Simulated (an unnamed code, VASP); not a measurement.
**Be2Hg: VASP beside the unnamed code**

The input INCAR:

```
SYSTEM = Be2Hg
PREC = Accurate
ENCUT = 600
EDIFF = 1E-6
ISMEAR = 0
SIGMA = 0.1
LREAL = .FALSE.
LASPH = .TRUE.
NELM = 80
ALGO = Fast
ISIF = 3
LWAVE = .FALSE.
LCHARG = .FALSE.
GGA = PE
IBRION = 2
NSW = 100
EDIFFG = -0.01
```

File KPOINTS:

```
Automatic mesh
0
G
  16 16 16
  0 0 0
```

The input POSCAR:

```
Be2Hg
1.0
   -2.0597068398      2.0597068398      2.6383076979
    2.0597068398     -2.0597068398      2.6383076979
    2.0597068398      2.0597068398     -2.6383076979
Be Hg
2 1
Direct
    0.7500000000      0.2500000000      0.5000000000
    0.2500000000      0.7500000000      0.5000000000
    0.0000000000      0.0000000000      0.0000000000
```

Input for the unnamed code:

```yaml
crystal:
  lattice:
    - [-2.0597068398, 2.0597068398, 2.6383076979]
    - [2.0597068398, -2.0597068398, 2.6383076979]
    - [2.0597068398, 2.0597068398, -2.6383076979]
  atoms:
    - { symbol: Be, position: [0.75, 0.25, 0.5] }
    - { symbol: Be, position: [0.25, 0.75, 0.5] }
    - { symbol: Hg, position: [0.0, 0.0, 0.0] }
basis:
  ecutwfc: 420
kpoints:
  mp_grid: { grid: [16, 16, 16] }
hamiltonian:
  xc: pbe
scf:
  occupations: { method: gaussian, width: 0.1 }
output:
  forces: true
  stress: true
  eigenvalues: true
relax:
  adjacent_minimum: "off"
  f_tol: 0.01
  max_steps: 80
  cell: { stress_tol: 0.05 }
```

Alike in both runs: task relaxation of cell and atoms; functional PBE; k mesh 16 × 16 × 16; occupations gaussian, width 0.1 eV; no spin polarisation.

|  | VASP | unnamed code |
| --- | --- | --- |
| version | VASP 6.6.1 | unnamed code |
| potentials or method | VASP PAW PBE potentials, release 64 (Be, Hg) | scalar-relativistic, plane waves, PAW |
| plane-wave cutoff (eV) | 600 | 420 |
| valence electrons in the cell | 16 | 24 |

|  | VASP | unnamed code | unnamed code less VASP |
| --- | --- | --- | --- |
| gap on the k mesh at the Fermi level, each at its own relaxed structure (eV) | none | none | - |
| relaxed volume (Å³/atom) | 14.89 | 14.85 | -0.048 |
| relaxed length of the cell vector where the two differ most in proportion (Å) | 3.906 | 3.901 | -0.0049 |

A gap of «none» marks a metal or a gap that the smearing closes. VASP's potentials hold 16 valence electrons a cell and the unnamed code's 24, so a difference there can come from the potentials and not from the codes.

Neither program's run includes spin-orbit coupling.

Cost of the runs:

- unnamed code: 60 s of wall time on 1 thread of an Arm Neoverse V2, started by `dft run input.yaml --threads 1 --pin off --max-ram 2560MiB --backend cpu --events-out ev --progress --plain --runs-dir out`.

Each run was timed once on a shared host, so it is rough. The unnamed code's time covers its whole relaxation, of 6 steps. The unnamed code was a development build. These times show the scale of the cost.
